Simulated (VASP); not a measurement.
A run of VASP 6.6.1:

Contents of INCAR:

```
PREC = Accurate ; ENCUT = 600
EDIFF = 1E-7 ; ISMEAR = 0
SIGMA = 0.15 ; LREAL = False
LASPH = True ; NELM = 120
ALGO = Normal ; ISIF = 3
LWAVE = False ; LCHARG = False
GGA = PE ; IBRION = 2
NSW = 36 ; EDIFFG = -0.08
GGA_COMPAT = False ; NELMIN = 4
```

Contents of KPOINTS:

```
Automatic mesh
0
Gamma
  3 3 3
```

POSCAR

```
Sn2GeO2
1.0
    5.0296266500      0.0000000000      0.0000000000
    0.0000000000      5.0296266500      0.0000000000
    0.0000000000      0.0000000000      3.6152556900
Sn Ge O
2 1 2
Direct
    0.0000000000      0.5000000000      0.0000000000
    0.5000000000      0.0000000000      0.0000000000
    0.0000000000      0.0000000000      0.0000000000
    0.5000000000      0.5000000000      0.6581177100
    0.5000000000      0.5000000000      0.3418822900
```

Potentials or basis: VASP PAW PBE potentials, release 64 (Sn_d, Ge_d, O).

Run with:

```bash
$ cat potpaw_PBE.64/Sn_d/POTCAR potpaw_PBE.64/Ge_d/POTCAR potpaw_PBE.64/O/POTCAR > POTCAR
$ mpirun -np 1 vasp_std > vasp.out
```

Hardware: 1 thread of Intel Xeon 8481C, on a shared host.

Q: How long does it take, and how much memory?

A: It took 5.3 min on 1 thread of Intel Xeon 8481C, on a shared host, peak memory 0.23 GiB. Counts: scf iterations 159, k points 6, ion steps 13.
